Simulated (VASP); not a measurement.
# Na (Im-3m) in VASP: single point with PBEsol

Aim: the single point of Na with PBEsol.

Program: VASP 6.6.1. These are calculated values, not measurements. Logs are shortened: lines on timing, memory, paths and dates and some standing lists are left out, and cuts for length are marked.

### Step 1. The cell of the first run

It takes space group Im-3m (No. 229, cubic). Conventional cell: a = 4.282 Å, b = 4.282 Å, c = 4.282 Å, α = 90.00°, β = 90.00°, γ = 90.00°. Na (site symmetry m-3m) has 14 Na at 3.71 to 4.28 Å within 4.9 Å.

### Step 2. Single point, PBEsol

INCAR reads:

```
SYSTEM = Na
ALGO = Normal ; EDIFF = 1E-6
ENCUT = 500 ; GGA = PS
GGA_COMPAT = .False. ; ISIF = 2
ISMEAR = 0 ; LASPH = .True.
LCHARG = .False. ; LREAL = .False.
LWAVE = .False. ; NBANDS = 10
NELM = 120 ; PREC = Accurate
SIGMA = 0.1
```

KPOINTS reads:

```
k-points
0
Gamma
  14 14 14
  0 0 0
```

POSCAR reads:

```
Na
1.0
   -2.1410000000      2.1410000000      2.1410000000
    2.1410000000     -2.1410000000      2.1410000000
    2.1410000000      2.1410000000     -2.1410000000
Na
1
Direct
    0.0000000000      0.0000000000      0.0000000000
```

Potentials or basis: VASP PAW PBE potentials, release 64 (Na_pv).

Launch:

```sh
$ cat potpaw_PBE.64/Na_pv/POTCAR > POTCAR
$ mpirun -np 1 vasp_std > vasp.out
```

OUTCAR:

```text
SYSTEM = Na
   EDIFF = 1E-6
   ENCUT = 500
   GGA = PS
   ISIF = 2
   ISMEAR = 0
   LASPH = .True.
   LREAL = .False.
   NELM = 120
   PREC = Accurate

 ion  position               nearest neighbor table
   1  0.000  0.000  0.000-

  LATTYP: Found a body centered cubic cell.
 ALAT       =     4.2820000000

  Lattice vectors:

 A1 = (  -2.1410000000,   2.1410000000,   2.1410000000)
 A2 = (   2.1410000000,  -2.1410000000,   2.1410000000)
 A3 = (   2.1410000000,   2.1410000000,  -2.1410000000)

Analysis of symmetry for initial positions (statically):
=====================================================================
 Subroutine PRICEL returns:
 Original cell was already a primitive cell.

 Routine SETGRP: Setting up the symmetry group for a
 body centered cubic supercell.

 Subroutine GETGRP returns: Found 48 space group operations
 (whereof 48 operations were pure point group operations)
 out of a pool of 48 trial point group operations.

The static configuration has the point symmetry O_h .

Analysis of symmetry for dynamics (positions and initial velocities):
=====================================================================
 Subroutine PRICEL returns:
 Original cell was already a primitive cell.

 Routine SETGRP: Setting up the symmetry group for a
 body centered cubic supercell.

 Subroutine GETGRP returns: Found 48 space group operations
 (whereof 48 operations were pure point group operations)
 out of a pool of 48 trial point group operations.

The dynamic configuration has the point symmetry O_h .

 Subroutine INISYM returns: Found 48 space group operations
 (whereof 48 operations are pure point group operations),
 and found     1 'primitive' translations

----------------------------------------------------------------------------------------

                                     Primitive cell

  volume of cell :      39.2564

  direct lattice vectors                    reciprocal lattice vectors
    -2.141000000  2.141000000  2.141000000     0.000000000  0.233535731  0.233535731
     2.141000000 -2.141000000  2.141000000     0.233535731  0.000000000  0.233535731
     2.141000000  2.141000000 -2.141000000     0.233535731  0.233535731  0.000000000

  length of vectors
     3.708320779  3.708320779  3.708320779     0.330269398  0.330269398  0.330269398

  position of ions in fractional coordinates (direct lattice)
     0.000000000  0.000000000  0.000000000

  ion indices of the primitive-cell ions
   primitive index   ion index
                 1           1

----------------------------------------------------------------------------------------

 KPOINTS: k-points

Automatic generation of k-mesh.
 Grid dimensions read from file:
 generate k-points for:   14   14   14

 Generating k-lattice:

  Cartesian coordinates                     Fractional coordinates (reciprocal lattice)
     0.000000000  0.016681124  0.016681124     0.071428571  0.000000000  0.000000000
     0.016681124  0.000000000  0.016681124     0.000000000  0.071428571  0.000000000
     0.016681124  0.016681124  0.000000000     0.000000000  0.000000000  0.071428571

  Length of vectors
     0.023590671  0.023590671  0.023590671

  Shift w.r.t. Gamma in fractional coordinates (k-lattice)
     0.000000000  0.000000000  0.000000000

 Subroutine IBZKPT returns following result:
 ===========================================

 Found    104 irreducible k-points:

 Following reciprocal coordinates:
            Coordinates               Weight
  0.000000  0.000000  0.000000      1.000000
  0.071429  0.000000  0.000000     12.000000
  0.142857  0.000000  0.000000     12.000000
  0.214286  0.000000  0.000000     12.000000
  0.285714  0.000000  0.000000     12.000000
  0.357143  0.000000  0.000000     12.000000
[... 16 lines left out ...]
  0.285714  0.285714  0.000000     24.000000
  0.357143  0.285714  0.000000     24.000000
 [... further k-points ...]
   k-points           NKPTS =    104   k-points in BZ     NKDIM =    104   number of bands    NBANDS=     10
   number of dos      NEDOS =    301   number of ions     NIONS =      1
   total plane-waves  NPLWV =  21952
   dimension x,y,z NGX =    28 NGY =   28 NGZ =   28
   dimension x,y,z NGXF=    56 NGYF=   56 NGZF=   56
   ions per type =               1
   NGX,Y,Z   is equivalent  to a cutoff of  12.55, 12.55, 12.55 a.u.
   NGXF,Y,Z  is equivalent  to a cutoff of  25.11, 25.11, 25.11 a.u.
 SYSTEM =  Na
   PREC   = accura    normal or accurate (medium, high low for compatibility)
   ISTART =      0    job   : 0-new  1-cont  2-samecut
   ICHARG =      2    charge: 1-file 2-atom 10-const
   ISPIN  =      1    spin polarized calculation?
   LNONCOLLINEAR =      F non collinear calculations
   LSORBIT =      F    spin-orbit coupling
   LASPH  =      T    aspherical Exc in radial PAW
   ENCUT  =  500.0 eV  36.75 Ry    6.06 a.u.   6.76  6.76  6.76*2*pi/ulx,y,z
   NELM   =    120;   NELMIN=  2; NELMDL= -5     # of ELM steps
   EDIFF  = 0.1E-05   stopping-criterion for ELM
   LREAL  =      F    real-space projection
   EDIFFG = 0.1E-04   stopping-criterion for IOM
   NSW    =      0    number of steps for IOM
   IBRION =     -1    ionic relax: 0-MD 1-quasi-New 2-CG
   NFREE  =      0    steps in history (QN), initial steepest desc. (CG)
   ISIF   =      2    stress and relaxation
   ISYM   =      2    0-nonsym 1-usesym 2-fastsym
   POTIM  = 0.5000    time-step for ionic-motion
   TEBEG  =    0.0;   TEEND  =   0.0 temperature during run
   PSTRESS=    0.0 pullay stress
   NELECT =       7.0000    total number of electrons
   NUPDOWN=      -1.0000    fix difference up-down
   EMIN   =  10.00;   EMAX   =-10.00  energy-range for DOS
   EFERMI =   0.00;   METHOD = LEGACY
   ISMEAR =     0;   SIGMA  =   0.10  broadening in eV -4-tet -1-fermi 0-gaus
   EFERMI_NEDOS =   21; number of points for ismear=-14 and -15
   IALGO  =     38    algorithm
   IMIX   =      4    mixing-type and parameters
     AMIX     =   0.40;   BMIX     =  1.00
     AMIX_MAG =   1.60;   BMIX_MAG =  1.00
  volume/ion in A,a.u.               =      39.26       264.91
  Fermi-wavevector in a.u.,A,eV,Ry     =   0.921448  1.741284 11.552251  0.849066
  Thomas-Fermi vector in A             =   2.046866
   LORBIT       =      0    0 simple, 1 ext, 2 COOP (PROOUT), +10 PAW based schemes
   GGA     = PS    functional components
   LHFCALC =     F    Hartree Fock is set to
   AEXX    =    0.0000 exact exchange contribution
   IVDW    =     0    specifies the selected vdW correction
   LEPSILON=     F    determine dielectric tensor
   LRPA    =     F    only Hartree local field effects (RPA)
 non-spin polarized calculation
 Gauss-broadening in eV      SIGMA  =   0.10
  energy-cutoff  :      500.00
  volume of cell :       39.26
 maximum number of plane-waves:      1012
   NGX = 13   NGY = 13   NGZ = 13

 number of electron       7.0000011 magnetization

 Free energy of the ion-electron system (eV)
  ---------------------------------------------------
  ext. energy  EPLUGINS =         0.00000000
  ---------------------------------------------------
  free energy    TOTEN  =        -1.39524692 eV

  energy without entropy =       -1.39215568  energy(sigma->0) =       -1.39370130

 E-fermi :   0.1237     XC(G=0):  -6.3523

 val. band max:        0.0969481296   @ k =  -0.3571   0.4286   0.1429
 cond. band min:       0.1750750779   @ k =   0.3571   0.0714   0.0714
 fundamental gap:      0.0781269482
 Fermi energy:         0.1236890770

 k-point     1 :       0.0000    0.0000    0.0000
  band No.  band energies     occupation
      1     -24.6847      2.00000
      2     -24.6847      2.00000
      3     -24.6847      2.00000
      4      -3.0099      2.00000
      5      11.5136      0.00000
      6      11.5136      0.00000
      7      11.5136      0.00000
      8      12.4851      0.00000
      9      12.4851      0.00000
     10      13.0036      0.00000

 k-point     2 :       0.0714    0.0000    0.0000
  band No.  band energies     occupation
      1     -24.6862      2.00000
      2     -24.6852      2.00000
      3     -24.6847      2.00000
      4      -2.9235      2.00000
      5      10.3455      0.00000
      6      10.9546      0.00000
      7      11.1426      0.00000
      8      11.7574      0.00000
      9      11.9709      0.00000
     10      13.2172      0.00000

 k-point     3 :       0.1429    0.0000    0.0000
  band No.  band energies     occupation
      1     -24.6903      2.00000
      2     -24.6867      2.00000
      3     -24.6847      2.00000
      4      -2.6652      2.00000
      5       8.5311      0.00000
      6      10.1356      0.00000
      7      10.5223      0.00000
      8      10.9456      0.00000
      9      11.6508      0.00000
     10      13.3457      0.00000

 k-point     4 :       0.2143    0.0000    0.0000
  band No.  band energies     occupation
      1     -24.6962      2.00000
      2     -24.6887      2.00000
      3     -24.6847      2.00000
      4      -2.2374      2.00000
      5       6.7870      0.00000
      6       9.4196      0.00000
      7       9.9581      0.00000
      8      10.2735      0.00000
      9      11.2189      0.00000
     10      13.7184      0.00000
[... 222 lines left out ...]
 k-point    22 :       0.3571    0.2143   -0.0000
  band No.  band energies     occupation
      1     -24.7098      2.00000
      2     -24.6988      2.00000
      3     -24.6878      2.00000
      4       1.0442      0.00000
      5       2.2506      0.00000
      6       4.5632      0.00000
      7       8.0006      0.00000
      8      11.1575      0.00000
      9      13.2908      0.00000
     10      14.0867      0.00000

 k-point    23 :       0.2857    0.2857    0.0000
  band No.  band energies     occupation
      1     -24.7082      2.00000
      2     -24.7004      2.00000
      3     -24.6882      2.00000
      4       0.9758      0.00000
      5       2.9758      0.00000
      6       3.6831      0.00000
      7       7.9212      0.00000
      8      11.8294      0.00000
      9      12.5540      0.00000
     10      14.4184      0.00000

 k-point    24 :       0.3571    0.2857    0.0000
  band No.  band energies     occupation
      1     -24.7070      2.00000
      2     -24.7026      2.00000
      3     -24.6884      2.00000
      4       1.8099      0.00000
      5       2.1976      0.00000
      6       3.4019      0.00000
      7       7.8430      0.00000
      8      11.9860      0.00000
      9      12.8585      0.00000
     10      13.8337      0.00000

 [... further k-points ...]

------------------------ aborting loop because EDIFF is reached ----------------------------------------

  FORCE on cell =-STRESS in cart. coord.  units (eV):
  Direction    XX          YY          ZZ          XY          YZ          ZX
  --------------------------------------------------------------------------------------
  -------------------------------------------------------------------------------------
  Total       -0.1393997     -0.1393997     -0.1393997     -0.0000000      0.0000000     -0.0000000
  in kB       -5.6893471     -5.6893471     -5.6893471     -0.0000000      0.0000000     -0.0000000
  external PRESSURE =      -5.6893471 kB  Pullay stress =       0.0000000 kB

 VOLUME and BASIS-vectors are now :
 -----------------------------------------------------------------------------
  energy-cutoff  :      500.00
  volume of cell :       39.26
      direct lattice vectors                 reciprocal lattice vectors
    -2.141000000  2.141000000  2.141000000     0.000000000  0.233535731  0.233535731
     2.141000000 -2.141000000  2.141000000     0.233535731  0.000000000  0.233535731
     2.141000000  2.141000000 -2.141000000     0.233535731  0.233535731  0.000000000

 POSITION                                       TOTAL-FORCE (eV/Angst)
 -----------------------------------------------------------------------------------
      0.00000      0.00000      0.00000         0.000000      0.000000      0.000000
 -----------------------------------------------------------------------------------
    total drift:                                0.000000     -0.000000      0.000000

  FREE ENERGIE OF THE ION-ELECTRON SYSTEM (eV)
  ---------------------------------------------------
  free  energy   TOTEN  =        -1.3952469177 eV

  energy  without entropy=       -1.3921556774  energy(sigma->0) =       -1.39370130
```

Run time: 21 s. Hardware: 1 thread of AMD EPYC (Zen 4), shared host; peak memory 0.14 GiB.

What came out:

| Item | Value |
| --- | --- |
| Free energy | -1.3952 eV |
| Pressure | -0.6 GPa |
| Band gap on the k mesh | zero (an odd number of electrons rules out a gap without spin polarisation) |

Levels at points of the mesh, in eV from the Fermi level:
```tsv
k point	band 1	band 2	band 3	band 4	band 5	band 6	band 7
(0.00, 0.00, 0.00)	-24.81	-24.81	-24.81	-3.13	11.39	11.39	11.39
(0.50, 0.00, 0.00)	-24.84	-24.82	-24.81	0.76	1.19	7.99	8.80
(0.50, 0.50, 0.50)	-24.83	-24.83	-24.83	4.45	4.45	4.72	4.72
```

Caveat: the PAW data sets were made with another functional, which shifts forces and pressure a little.

The gap in the log of VASP goes by the Fermi energy; the results here count the filled bands.